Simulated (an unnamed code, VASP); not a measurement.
Co in VASP and in the unnamed code

```
Co
1.0
     2.34289    0.00000    0.00000
     0.00000    2.34289    0.00000
     0.00000    0.00000    3.31231
Co
2
Cartesian
  0.0000 0.0000 0.0000
  1.1714 1.1714 1.6562
```

Alike in both runs: task single point; functional PBEsol; k mesh 15 × 15 × 10; occupations fermi-dirac, width 0.05 eV; collinear spin.

```csv
,VASP,unnamed code
version,VASP 6.6.1,unnamed code
potentials or method,"VASP PAW PBE potentials, release 64 (Co)","plane waves (420 eV) with PAW, scalar-relativistic"
plane-wave cutoff (eV),520,420
valence electrons in the cell,18,34
```

```tsv
	VASP	unnamed code	unnamed code less VASP
net moment per atom (μB)	1.45	1.45	+0.001
size of the moment on the site where the two differ most (μB)	1.43	1.49	+0.060
```

VASP's potentials were made for PBE, not for PBEsol, and the unnamed code warns of the same on its side. Site moments also hang on the region over which each program counts them. VASP's potentials hold 18 valence electrons a cell and the unnamed code's 34, so a difference there can come from the potentials and not from the codes.

How long it took:

- unnamed code: 9.7 s of wall time on 2 threads of an Arm Neoverse V2, started by `dft run input.yaml --threads 2 --pin off --max-ram 5120MiB --backend cpu --events-out ev --progress --plain --runs-dir out`.

Each run was timed once on a shared host, so it is rough. A time includes anything else that the run computed. The unnamed code was a development build. These times show the scale of the cost.
